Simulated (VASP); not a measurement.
A run of VASP 6.6.1:

Contents of INCAR:

```
SYSTEM = In2SbAs
PREC = Accurate
ENCUT = 500
EDIFF = 1E-6
ISMEAR = -1
SIGMA = 0.02
LREAL = .False.
LASPH = .True.
NELM = 120
ALGO = Normal
ISIF = 2
LWAVE = .False.
LCHARG = .False.
GGA = PE
NBANDS = 46
GGA_COMPAT = .False.
```

File KPOINTS:

```
Automatic mesh
0
Gamma
  6 6 6
  0 0 0
```

The input POSCAR:

```
In2SbAs
1.0
   -3.2083224753      3.2083224753      6.3921078973
    3.2083224753     -3.2083224753      6.3921078973
    3.2083224753      3.2083224753     -6.3921078973
As In Sb
2 4 2
Direct
    0.0000000000      0.0000000000      0.0000000000
    0.2500000000      0.7500000000      0.5000000000
    0.6250000000      0.6472307505      0.5222307505
    0.8972307505      0.3750000000      0.0222307505
    0.1250000000      0.1027692495      0.4777692495
    0.3527692495      0.8750000000     -0.0222307505
    0.5000000000      0.5000000000      0.0000000000
    0.7500000000      0.2500000000      0.5000000000
```

Potentials or basis: VASP PAW PBE potentials, release 64 (As, In_d, Sb).

The run is started by

```console
$ cat potpaw_PBE.64/As/POTCAR potpaw_PBE.64/In_d/POTCAR potpaw_PBE.64/Sb/POTCAR > POTCAR
$ mpirun -np 1 vasp_std > vasp.out
```

Hardware: 1 thread of Oxide Virtual Turin-like Processor, on a shared host.

Q: Estimate the wall time of this run.

A: Wall time 13 min on 1 thread of Oxide Virtual Turin-like Processor, on a shared host, peak memory 0.61 GiB. Counts: scf iterations 15, k points 30.
